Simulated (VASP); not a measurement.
**SiRu2F6: single point with PBEsol**

Crystal: SiRu2F6.

```
CELL_PARAMETERS angstrom
0.00000 3.55553 3.55553
3.55553 0.00000 3.55553
3.55553 3.55553 0.00000
ATOMIC_POSITIONS crystal
Ru 0.25000 0.25000 0.25000
Ru 0.75000 0.75000 0.75000
Si 0.00000 0.00000 0.00000
F 0.79340 0.20660 0.20660
F 0.20660 0.79340 0.20660
F 0.20660 0.79340 0.79340
F 0.79340 0.20660 0.79340
F 0.20660 0.20660 0.79340
F 0.79340 0.79340 0.20660
```

```json
{
 "Program": "VASP 6.6.1",
 "Task": "single point",
 "Functional": "PBEsol",
 "Potentials or basis": "VASP PAW PBE potentials, release 64 (Ru_pv, Si, F)",
 "Cutoff": "600 eV",
 "k mesh": "8 × 8 × 8",
 "Occupations": "fermi-dirac, width 0.0372 eV",
 "Spin": "no spin polarisation"
}
```

The pressure is 74.6 GPa and the largest force is 12.659 eV/Å. The band gap on the k mesh is zero (bands 37 and 38 overlap by 0.68 eV).

Forces on the atoms (eV/Å):
```
Ru    0.000   0.000   0.000
Ru    0.000   0.000   0.000
Si    0.000   0.000   0.000
F    12.659   0.000   0.000
F     0.000  12.659   0.000
F   -12.659   0.000   0.000
F     0.000 -12.659   0.000
F     0.000   0.000  12.659
F     0.000   0.000 -12.659
```

Levels at points of the mesh, in eV from the Fermi level:
| k point | band 34 | band 35 | band 36 | band 37 | band 38 | band 39 | band 40 | band 41 |
| --- | --- | --- | --- | --- | --- | --- | --- | --- |
| (0.00, 0.00, 0.00) | -0.55 | -0.55 | -0.47 | -0.47 | -0.47 | 0.17 | 0.17 | 0.65 |
| (0.50, 0.00, 0.00) | -0.45 | -0.45 | -0.30 | 0.06 | 0.06 | 0.12 | 0.12 | 3.15 |
| (0.50, 0.50, 0.00) | -0.49 | -0.42 | 0.21 | 0.21 | 0.26 | 0.26 | 0.42 | 4.32 |

Run time: 2.1 min on 1 thread of Intel Xeon 8481C, with other jobs on the host, peak memory 0.32 GiB.

Caveat: the cell stands under pressure; the PAW data sets were made with another functional, which shifts forces and pressure a little.
